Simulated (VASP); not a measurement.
# WS2 (P-6m2) in VASP: notebook

The runs below take WS2 through single point, relaxation of cell and atoms, with PBEsol+D3(BJ).

Everything below comes from runs of VASP 6.6.1. Logs are shortened: lines on timing, memory, paths and dates and some standing lists are left out, and cuts for length are marked.

## 1. The cell of the first run

Symmetry: P-6m2, No. 187, hexagonal system. Conventional cell: a = 2.746 Å, b = 2.746 Å, c = 5.545 Å, α = 90.00°, β = 90.00°, γ = 120.00°. Within 3.0 Å of W (site symmetry -6m2) lie 6 S at 2.26 Å and 6 W at 2.75 Å. S (site symmetry 3m) has 3 W at 2.26 Å and 7 S at 2.33 to 2.75 Å within 3.0 Å.

## 2. Single point, PBEsol+D3(BJ)

INCAR

```
ALGO = Normal
EDIFF = 1E-6
ENCUT = 520
GGA = PS
ISIF = 2
ISMEAR = 0
IVDW = 12
LASPH = True
LCHARG = False
LREAL = False
LWAVE = False
NBANDS = 20
NELM = 80
PREC = Accurate
SIGMA = 0.1
```

KPOINTS

```
k-points
0
Gamma
  18 18 8
```

POSCAR

```
WS2
1.0
    2.7458515314      0.0000000000      0.0000000000
   -1.3729257657      2.3779771812      0.0000000000
    0.0000000000      0.0000000000      5.5451351476
W S
1 2
Direct
    0.3333333333      0.6666666667      0.0000000000
    0.6666666667      0.3333333333      0.7102881930
    0.6666666667      0.3333333333      0.2897118070
```

Potentials or basis: VASP PAW PBE potentials, release 64 (W_sv, S).

The run is started by

```
$ cat potpaw_PBE.64/W_sv/POTCAR potpaw_PBE.64/S/POTCAR > POTCAR
$ mpirun -np 1 vasp_std > vasp.out
```

OUTCAR:

```text
EDIFF = 1E-6
   ENCUT = 520
   GGA = PS
   ISIF = 2
   ISMEAR = 0
   IVDW = 12
   LASPH = True
   LREAL = False
   NELM = 80
   PREC = Accurate
 IVDW          = 12

 ion  position               nearest neighbor table
   1  0.333  0.667  0.000-   2 2.26   3 2.26   2 2.26   3 2.26   2 2.26   3 2.26
   2  0.667  0.333  0.710-   1 2.26   1 2.26   1 2.26   3 2.33
   3  0.667  0.333  0.290-   1 2.26   1 2.26   1 2.26   2 2.33

  LATTYP: Found a hexagonal cell.
 ALAT       =     2.7458515314
 C/A-ratio  =     2.0194592039

  Lattice vectors:

 A1 = (   2.7458515314,   0.0000000000,   0.0000000000)
 A2 = (  -1.3729257657,   2.3779771812,   0.0000000000)
 A3 = (   0.0000000000,   0.0000000000,   5.5451351476)

Analysis of symmetry for initial positions (statically):
=====================================================================
 Subroutine PRICEL returns:
 Original cell was already a primitive cell.

 Routine SETGRP: Setting up the symmetry group for a
 hexagonal supercell.

 Subroutine GETGRP returns: Found 12 space group operations
 (whereof 12 operations were pure point group operations)
 out of a pool of 24 trial point group operations.

The static configuration has the point symmetry D_3h.

Analysis of symmetry for dynamics (positions and initial velocities):
=====================================================================
 Subroutine PRICEL returns:
 Original cell was already a primitive cell.

 Routine SETGRP: Setting up the symmetry group for a
 hexagonal supercell.

 Subroutine GETGRP returns: Found 12 space group operations
 (whereof 12 operations were pure point group operations)
 out of a pool of 24 trial point group operations.

The dynamic configuration has the point symmetry D_3h.

 Subroutine INISYM returns: Found 12 space group operations
 (whereof 12 operations are pure point group operations),
 and found     1 'primitive' translations

----------------------------------------------------------------------------------------

                                     Primitive cell

  volume of cell :      36.2074

  direct lattice vectors                    reciprocal lattice vectors
     2.745851531  0.000000000  0.000000000     0.364185750  0.210262741  0.000000000
    -1.372925766  2.377977181  0.000000000     0.000000000  0.420525482  0.000000000
     0.000000000  0.000000000  5.545135148     0.000000000  0.000000000  0.180338256

  length of vectors
     2.745851531  2.745851531  5.545135148     0.420525482  0.420525482  0.180338256

  position of ions in fractional coordinates (direct lattice)
     0.333333333  0.666666667  0.000000000
     0.666666667  0.333333333  0.710288193
     0.666666667  0.333333333  0.289711807

  ion indices of the primitive-cell ions
   primitive index   ion index
                 1           1
                 2           2
                 3           3

----------------------------------------------------------------------------------------

 KPOINTS: k-points

Automatic generation of k-mesh.
 Grid dimensions read from file:
 generate k-points for:   18   18    8

 Generating k-lattice:

  Cartesian coordinates                     Fractional coordinates (reciprocal lattice)
     0.020232542  0.011681263  0.000000000     0.055555556  0.000000000  0.000000000
     0.000000000  0.023362527  0.000000000     0.000000000  0.055555556  0.000000000
     0.000000000  0.000000000  0.022542282     0.000000000  0.000000000  0.125000000

  Length of vectors
     0.023362527  0.023362527  0.022542282

  Shift w.r.t. Gamma in fractional coordinates (k-lattice)
     0.000000000  0.000000000  0.000000000

 Subroutine IBZKPT returns following result:
 ===========================================

 Found    185 irreducible k-points:

 Following reciprocal coordinates:
            Coordinates               Weight
  0.000000  0.000000  0.000000      1.000000
  0.055556 -0.000000  0.000000      6.000000
  0.111111 -0.000000  0.000000      6.000000
  0.166667  0.000000  0.000000      6.000000
  0.222222  0.000000  0.000000      6.000000
  0.277778  0.000000  0.000000      6.000000
[... 16 lines left out ...]
  0.333333  0.111111  0.000000     12.000000
  0.388889  0.111111  0.000000     12.000000
 [... further k-points ...]
   k-points           NKPTS =    185   k-points in BZ     NKDIM =    185   number of bands    NBANDS=     20
   number of dos      NEDOS =    301   number of ions     NIONS =      3
   total plane-waves  NPLWV =  16800
   dimension x,y,z NGX =    20 NGY =   20 NGZ =   42
   dimension x,y,z NGXF=    40 NGYF=   40 NGZF=   84
   ions per type =               1   2
   NGX,Y,Z   is equivalent  to a cutoff of  12.11, 12.11, 12.59 a.u.
   NGXF,Y,Z  is equivalent  to a cutoff of  24.22, 24.22, 25.18 a.u.
 SYSTEM =  unknown system
   PREC   = accura    normal or accurate (medium, high low for compatibility)
   ISTART =      0    job   : 0-new  1-cont  2-samecut
   ICHARG =      2    charge: 1-file 2-atom 10-const
   ISPIN  =      1    spin polarized calculation?
   LNONCOLLINEAR =      F non collinear calculations
   LSORBIT =      F    spin-orbit coupling
   LASPH  =      T    aspherical Exc in radial PAW
   ENCUT  =  520.0 eV  38.22 Ry    6.18 a.u.   5.11  5.11 10.31*2*pi/ulx,y,z
   NELM   =     80;   NELMIN=  2; NELMDL= -5     # of ELM steps
   EDIFF  = 0.1E-05   stopping-criterion for ELM
   LREAL  =      F    real-space projection
   EDIFFG = 0.1E-04   stopping-criterion for IOM
   NSW    =      0    number of steps for IOM
   IBRION =     -1    ionic relax: 0-MD 1-quasi-New 2-CG
   NFREE  =      0    steps in history (QN), initial steepest desc. (CG)
   ISIF   =      2    stress and relaxation
   ISYM   =      2    0-nonsym 1-usesym 2-fastsym
   POTIM  = 0.5000    time-step for ionic-motion
   TEBEG  =    0.0;   TEEND  =   0.0 temperature during run
   PSTRESS=    0.0 pullay stress
   NELECT =      26.0000    total number of electrons
   NUPDOWN=      -1.0000    fix difference up-down
   EMIN   =  10.00;   EMAX   =-10.00  energy-range for DOS
   EFERMI =   0.00;   METHOD = LEGACY
   ISMEAR =     0;   SIGMA  =   0.10  broadening in eV -4-tet -1-fermi 0-gaus
   EFERMI_NEDOS =   21; number of points for ismear=-14 and -15
   IALGO  =     38    algorithm
   IMIX   =      4    mixing-type and parameters
     AMIX     =   0.40;   BMIX     =  1.00
     AMIX_MAG =   1.60;   BMIX_MAG =  1.00
  volume/ion in A,a.u.               =      12.07        81.45
  Fermi-wavevector in a.u.,A,eV,Ry     =   1.465999  2.770336 29.241000  2.149153
  Thomas-Fermi vector in A             =   2.581789
   LORBIT       =      0    0 simple, 1 ext, 2 COOP (PROOUT), +10 PAW based schemes
   GGA     = PS    functional components
   LHFCALC =     F    Hartree Fock is set to
   AEXX    =    0.0000 exact exchange contribution
   IVDW    =    12    specifies the selected vdW correction
   LEPSILON=     F    determine dielectric tensor
   LRPA    =     F    only Hartree local field effects (RPA)
 non-spin polarized calculation
 Gauss-broadening in eV      SIGMA  =   0.10
  energy-cutoff  :      520.00
  volume of cell :       36.21
 maximum number of plane-waves:       994
   NGX = 11   NGY = 11   NGZ = 21

 number of electron      26.0000002 magnetization

 Free energy of the ion-electron system (eV)
  ---------------------------------------------------
  ext. energy  EPLUGINS =         0.00000000
  ---------------------------------------------------
  free energy    TOTEN  =       -21.03151060 eV

  energy without entropy =      -21.02529162  energy(sigma->0) =      -21.02840111

 E-fermi :  13.3183     XC(G=0): -13.2921

 val. band max:       13.3087832601   @ k =   0.2778   0.2778   0.5000
 cond. band min:      13.3199612684   @ k =   0.2222   0.0000   0.0000
 fundamental gap:      0.0111780083
 Fermi energy:        13.3182939883

 k-point     1 :       0.0000    0.0000    0.0000
  band No.  band energies     occupation
      1     -60.7916      2.00000
      2     -25.7012      2.00000
      3     -24.5563      2.00000
      4     -24.5563      2.00000
      5      -5.4943      2.00000
      6      -1.8703      2.00000
[... 12 lines left out ...]
     19      23.3747      0.00000
     20      23.3747      0.00000

 k-point     2 :       0.0556   -0.0000    0.0000
  band No.  band energies     occupation
      1     -60.7877      2.00000
      2     -25.6920      2.00000
      3     -24.6045      2.00000
      4     -24.5667      2.00000
      5      -5.4123      2.00000
      6      -1.8405      2.00000
[... 12 lines left out ...]
     19      22.6429      0.00000
     20      23.6378      0.00000

 k-point     3 :       0.1111   -0.0000    0.0000
  band No.  band energies     occupation
      1     -60.7766      2.00000
      2     -25.6654      2.00000
      3     -24.7415      2.00000
      4     -24.5964      2.00000
      5      -5.1710      2.00000
      6      -1.7531      2.00000
[... 12 lines left out ...]
     19      22.1077      0.00000
     20      24.3624      0.00000

 k-point     4 :       0.1667    0.0000    0.0000
  band No.  band energies     occupation
      1     -60.7596      2.00000
      2     -25.6244      2.00000
      3     -24.9465      2.00000
      4     -24.6416      2.00000
      5      -4.7834      2.00000
      6      -1.6141      2.00000
[... 12 lines left out ...]
     19      23.0851      0.00000
     20      24.1673      0.00000

 k-point     5 :       0.2222    0.0000    0.0000
  band No.  band energies     occupation
      1     -60.7387      2.00000
      2     -25.5737      2.00000
      3     -25.1907      2.00000
      4     -24.6966      2.00000
      5      -4.2683      2.00000
      6      -1.4339      2.00000
[... 12 lines left out ...]
     19      22.9423      0.00000
     20      23.1271      0.00000
[... 353 lines left out ...]
      6      -1.1487      2.00000
[... 12 lines left out ...]
     19      22.6389      0.00000
     20      23.0056      0.00000

 k-point    22 :       0.2778    0.1111    0.0000
  band No.  band energies     occupation
      1     -60.6897      2.00000
      2     -25.6648      2.00000
      3     -25.4538      2.00000
      4     -24.8985      2.00000
      5      -2.7713      2.00000
      6      -0.9333      2.00000
[... 12 lines left out ...]
     19      21.9935      0.00000
     20      22.9090      0.00000

 k-point    23 :       0.3333    0.1111    0.0000
  band No.  band energies     occupation
      1     -60.6735      2.00000
      2     -25.8224      2.00000
      3     -25.4138      2.00000
      4     -24.9550      2.00000
      5      -2.0940      2.00000
      6      -0.7369      2.00000
[... 12 lines left out ...]
     19      21.3627      0.00000
     20      23.1443      0.00000

 k-point    24 :       0.3889    0.1111    0.0000
  band No.  band energies     occupation
      1     -60.6629      2.00000
      2     -25.9237      2.00000
      3     -25.3876      2.00000
      4     -24.9917      2.00000
      5      -1.5370      2.00000
      6      -0.5953      2.00000
[... 12 lines left out ...]
     19      20.8375      0.00000
     20      22.6060      0.00000

 [... further k-points ...]

------------------------ aborting loop because EDIFF is reached ----------------------------------------

 Edisp (eV)   -1.71730

 E8    (eV) :    -1.1152

  FORCE on cell =-STRESS in cart. coord.  units (eV):
  Direction    XX          YY          ZZ          XY          YZ          ZX
  --------------------------------------------------------------------------------------
  -------------------------------------------------------------------------------------
  Total      20.53067    20.53067    20.65549     0.00000     0.00000     0.00000
  in kB     908.48307   908.48307   914.00645     0.00000     0.00000     0.00000
  external pressure =      910.32 kB  Pullay stress =        0.00 kB

 VOLUME and BASIS-vectors are now :
 -----------------------------------------------------------------------------
  energy-cutoff  :      520.00
  volume of cell :       36.21
      direct lattice vectors                 reciprocal lattice vectors
     2.745851531  0.000000000  0.000000000     0.364185750  0.210262741  0.000000000
    -1.372925766  2.377977181  0.000000000     0.000000000  0.420525482  0.000000000
     0.000000000  0.000000000  5.545135148     0.000000000  0.000000000  0.180338256

 POSITION                                       TOTAL-FORCE (eV/Angst)
 -----------------------------------------------------------------------------------
     -0.00000      1.58532      0.00000         0.000000     -0.000000      0.000000
      1.37293      0.79266      3.93864        -0.000000      0.000000      0.029399
      1.37293      0.79266      1.60649        -0.000000      0.000000     -0.029399
 -----------------------------------------------------------------------------------
    total drift:                                0.000000     -0.000000     -0.000000

  FREE ENERGIE OF THE ION-ELECTRON SYSTEM (eV)
  ---------------------------------------------------
  free  energy   TOTEN  =       -22.7488138296 eV

  energy  without entropy=      -22.7425948562  energy(sigma->0) =      -22.74570434
```

Run time: 51 s. Hardware: 1 thread of Intel Xeon 6975P-C (Granite Rapids), shared host; peak memory 0.24 GiB.

What came out:

| Item | Value |
| --- | --- |
| Free energy | -22.7488 eV |
| Pressure | 91.0 GPa |
| Largest force | 0.029 eV/Å |
| Band gap on the k mesh | zero (band 13 reaches 13.54 eV, above the bottom of band 14 at 12.86 eV) |
| Dispersion energy per atom | -0.572 eV |

Forces in eV/Å, atoms in the order of the input:
```
W    0.000  0.000  0.000
S    0.000  0.000  0.029
S    0.000  0.000 -0.029
```

Levels at points of the mesh, in eV from the Fermi level:
```csv
k point,band 9,band 10,band 11,band 12,band 13,band 14,band 15,band 16,band 17,band 18
"(0.00, 0.00, 0.00)",-3.41,-3.41,-1.28,-1.28,-1.09,2.72,2.72,3.86,3.86,6.76
"(0.50, 0.00, 0.00)",-7.49,-4.20,-3.72,-1.79,-1.71,0.73,4.41,4.74,5.88,6.68
"(0.00, 0.00, 0.50)",-3.32,-3.32,-1.54,-1.54,0.13,2.95,2.95,4.04,4.04,7.20
"(0.50, 0.00, 0.50)",-6.99,-6.15,-4.54,-0.72,0.10,1.74,3.69,4.16,4.85,4.91
```

Caveat: the PAW data sets were made with another functional, which shifts forces and pressure a little; spin-orbit coupling is left out, which moves the levels of the heavy elements; pairwise dispersion overbinds metals, which lowers pressure and volume.

[end of part 1 of 2]
